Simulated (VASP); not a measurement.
A run of VASP 6.6.1:

The input INCAR:

```
SYSTEM = NbZn31S32
  ALGO = Normal
  EDIFF = 1E-6
  ENCUT = 400
  GGA = PS
  GGA_COMPAT = .FALSE.
  ISIF = 2
  ISMEAR = -1
  ISYM = 0
  LASPH = .TRUE.
  LCHARG = .FALSE.
  LREAL = Auto
  LWAVE = .FALSE.
  NBANDS = 326
  NELECT = 578.0
  NELM = 120
  PREC = Accurate
  SIGMA = 0.05
```

The input KPOINTS:

```
Automatic mesh
0
Gamma
  1 1 1
  0.25 0.25 0.25
```

File POSCAR:

```
NbZn31S32
1.0
   10.7125360000      0.0000000000      0.0000000000
    0.0000000000     10.7125360000      0.0000000000
    0.0000000000      0.0000000000     10.7125360000
Zn Nb S
31 1 32
Direct
    0.0001710000      0.9998370000      0.0004110000
    0.0006510000      0.0004550000      0.4991880000
    0.0007330000      0.4994430000      0.0011440000
    0.9993080000      0.5001860000      0.5007350000
    0.4998940000      0.0004520000      0.0005470000
    0.5001240000      0.9992030000      0.5002680000
    0.5005900000      0.4994200000      0.0001270000
    0.2504510000      0.2498220000      0.0008320000
    0.2485070000      0.2485600000      0.5021410000
    0.2511510000      0.7493820000      0.9998360000
    0.2484070000      0.7491490000      0.4970680000
    0.7501690000      0.2499820000      0.9992460000
    0.7487680000      0.2481250000      0.4959620000
    0.7494800000      0.7494830000      0.0010090000
    0.7525800000      0.7528380000      0.5010610000
    0.2503430000      0.0009790000      0.2503060000
    0.2502320000      0.9991850000      0.7499150000
    0.2476090000      0.5015880000      0.2493280000
    0.2483090000      0.4958690000      0.7501170000
    0.7493860000      0.9990500000      0.2505720000
    0.7494030000      0.0012030000      0.7492350000
    0.7496200000      0.4966220000      0.2490480000
    0.7525190000      0.4998020000      0.7531120000
    0.0005350000      0.2501680000      0.2504810000
    0.9986660000      0.2506880000      0.7497330000
    0.9991040000      0.7499600000      0.2511840000
    0.0013190000      0.7495520000      0.7501940000
    0.5011050000      0.2488450000      0.2487120000
    0.4956880000      0.2488960000      0.7492810000
    0.4962850000      0.7490760000      0.2485220000
    0.4997320000      0.7521470000      0.7532050000
    0.5033070000      0.5036760000      0.5030310000
    0.1246150000      0.1248200000      0.1250320000
    0.1234710000      0.1237080000      0.6269680000
    0.1235690000      0.6268570000      0.1240550000
    0.1248290000      0.6245150000      0.6251900000
    0.6264760000      0.1239090000      0.1240030000
    0.6242920000      0.1249170000      0.6247590000
    0.6247410000      0.6246500000      0.1250350000
    0.6315410000      0.6314800000      0.6320600000
    0.3743220000      0.3750830000      0.1250780000
    0.3731300000      0.3737640000      0.6246100000
    0.3744080000      0.8764720000      0.1236430000
    0.3740170000      0.8739300000      0.6246040000
    0.8760380000      0.3741540000      0.1236970000
    0.8734810000      0.3738070000      0.6241340000
    0.8747000000      0.8747690000      0.1249240000
    0.8770490000      0.8767440000      0.6263230000
    0.3748900000      0.1246960000      0.3753590000
    0.3741910000      0.1232600000      0.8763200000
    0.3728320000      0.6249760000      0.3731190000
    0.3741110000      0.6236700000      0.8746000000
    0.8760540000      0.1232500000      0.3741770000
    0.8749480000      0.1243530000      0.8749970000
    0.8739560000      0.6243800000      0.3746090000
    0.8767350000      0.6257720000      0.8768430000
    0.1242980000      0.3746920000      0.3753620000
    0.1230880000      0.3737740000      0.8765750000
    0.1238960000      0.8762940000      0.3743410000
    0.1250890000      0.8746630000      0.8754560000
    0.6246090000      0.3733210000      0.3730840000
    0.6241610000      0.3735390000      0.8743410000
    0.6241440000      0.8737360000      0.3742960000
    0.6260540000      0.8765410000      0.8765080000
```

Potentials or basis: VASP PAW PBE potentials, release 64 (Zn, Nb_sv, S).

The run is started by

```bash
$ cat potpaw_PBE.64/Zn/POTCAR potpaw_PBE.64/Nb_sv/POTCAR potpaw_PBE.64/S/POTCAR > POTCAR
$ mpirun -np 1 vasp_std > vasp.out
```

Hardware: 1 thread of Intel Xeon 8259CL, on a shared host.

Estimate the wall time of this run.

Wall time 67 min on 1 thread of Intel Xeon 8259CL, on a shared host, peak memory 1.1 GiB. Counts: scf iterations 25, k points 4.
